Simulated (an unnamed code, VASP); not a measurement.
**Nb2SnSe: VASP beside the unnamed code**

```
CELL_PARAMETERS angstrom
5.22866 0.00000 0.00000
0.00000 5.22866 0.00000
0.00000 0.00000 5.47246
ATOMIC_POSITIONS crystal
Nb 0.00000 0.50000 0.00000
Nb 0.50000 0.00000 0.00000
Sn 0.00000 0.00000 0.00000
Se 0.00000 0.00000 0.50000
```

Alike in both runs: functional PBE; k mesh 3 × 3 × 3; occupations gaussian, width 0.15 eV; no spin polarisation.

The unnamed code relaxed the structure, and its values are those at the end. VASP's run is a single point on that final structure, the one shown.

|  | VASP | unnamed code |
| --- | --- | --- |
| version | VASP 6.6.1 | unnamed code |
| potentials or method | VASP PAW PBE potentials, release 64 (Nb_sv, Sn_d, Se) | scalar-relativistic, plane waves, PAW |
| plane-wave cutoff (eV) | 500 | 420 |
| valence electrons in the cell | 46 | 56 |

```tsv
	VASP	unnamed code	unnamed code less VASP
gap on the k mesh at the Fermi level (eV)	none	none	-
pressure (GPa)	0.0	0.1	+0.04
```

A gap of «none» marks a metal or a gap that the smearing closes. VASP's potentials hold 46 valence electrons a cell and the unnamed code's 56, so a difference there can come from the potentials and not from the codes.

The k mesh is coarse, so the values compare programs but aren't converged.

Run times:

- unnamed code: 36 s of wall time on 1 thread of an Intel Xeon at 2.5 GHz (Skylake/Cascade Lake), started by `dft run input.yaml --threads 1 --pin off --max-ram 2560MiB --backend cpu --events-out ev --progress --plain --runs-dir out`.

Each run was timed once on a shared host, so it is rough. The unnamed code's time covers its whole relaxation, of 9 steps. The unnamed code was a development build.
